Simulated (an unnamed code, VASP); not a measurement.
One calculation of CuNiAu, two programs

```xyz
3
Lattice="2.7458 0.0000 0.0000 -1.3729 2.3780 0.0000 0.0000 0.0000 6.3410" Properties=species:S:1:pos:R:3 pbc="T T T"
Cu    0.0000    0.0000    2.2252
Ni    1.3729    0.7927    4.1294
Au    0.0000    1.5853    6.3274
```

Alike in both runs: task single point; functional revPBE; dispersion D3(BJ); k mesh 3 × 3 × 1; occupations methfessel-paxton of order 1, width 0.012 eV; no spin polarisation.

|  | VASP | unnamed code |
| --- | --- | --- |
| version | VASP 6.6.1 | unnamed code |
| potentials or method | VASP PAW PBE potentials, release 64 (Cu, Ni, Au), cutoff 600 eV | scalar-relativistic, plane waves, PAW |
| valence electrons in the cell | 32 | 56 |

```csv
,VASP,unnamed code,unnamed code less VASP
pressure (GPa),-7.4,-6.7,+0.64
"traceless stress, the component that is largest in VASP (GPa)",-2.67,-2.76,-0.085
rms of the force components (eV/Å),0.063,0.077,+0.0136
```

VASP's potentials were made for PBE, not for revPBE. Atom by atom the forces differ by 0.027 eV/Å (rms over components). VASP's potentials hold 32 valence electrons a cell and the unnamed code's 56, so a difference there can come from the potentials and not from the codes. The unnamed code's warnings: dispersion switch in reach, stress scf threshold loose.

The k mesh is coarse, so the values compare programs but aren't converged. Neither program's run includes spin-orbit coupling.

Run times:

|  | VASP | unnamed code |
| --- | --- | --- |
| wall time | not given | 4.9 s |
| run on | 1 core | 1 thread |
| processor | AMD EPYC 7R43 (Zen 3) | not recorded |
| launch command | `mpirun -np 1 vasp_std > vasp.out` | `dft run input.yaml --threads 1 --pin off --max-ram 1331MiB --backend cpu --events-out ev --progress --plain --runs-dir out` |

Each run was timed once on a host shared with other jobs, which can slow it. A run may also have computed things that aren't shown. The unnamed code was a development build. These times show the scale of the cost.
